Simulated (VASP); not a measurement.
Crystal: Sr2TeS.

```
CELL_PARAMETERS angstrom
2.24653 1.29703 7.40094
-2.24653 1.29703 7.40094
0.00000 -2.59407 7.40094
ATOMIC_POSITIONS crystal
S 0.00000 0.00000 0.00000
Te 0.50000 0.50000 0.50000
Sr 0.25778 0.25778 0.25778
Sr 0.74222 0.74222 0.74222
```

Base run:

| Quantity | Value |
| --- | --- |
| Program | VASP 6.6.1 |
| Functional | PBE |
| Potentials or basis | VASP PAW PBE potentials, release 64 (S, Te, Sr_sv) |
| Cutoff | 500 eV |
| k mesh | 4 × 4 × 4 |
| Occupations | gaussian, width 0.001 eV |
| Spin | no spin polarisation |

Its results: band gap on the k mesh 1.67 eV (least direct gap 2.30 eV); pressure 0.4 GPa.

Q: The run is repeated on the same cell with these changes: functional from PBE to r2SCAN; cutoff from 500 eV to 550 eV; occupations from gaussian, width 0.001 eV to gaussian, width 0.01 eV. What comes out?

A: Band gap on the k mesh 2.04 eV (least direct gap 2.68 eV); pressure 0.2 GPa.

Caveats: spin-orbit coupling is left out, which moves the levels of the heavy elements; the PAW data sets were made with another functional, which shifts forces and pressure a little (at least some runs).

A k mesh can miss the band edges.

Wall time of the runs with 4 atoms in the input: PBE single point, 1.8 min on one MPI rank of Intel Xeon 8481C; r2SCAN single point, 6 min on one MPI rank of Intel Xeon (Emerald Rapids). Launch command: `mpirun -np 1 vasp_std > vasp.out`. This isn't a like-for-like benchmark. The hosts were shared with other jobs.
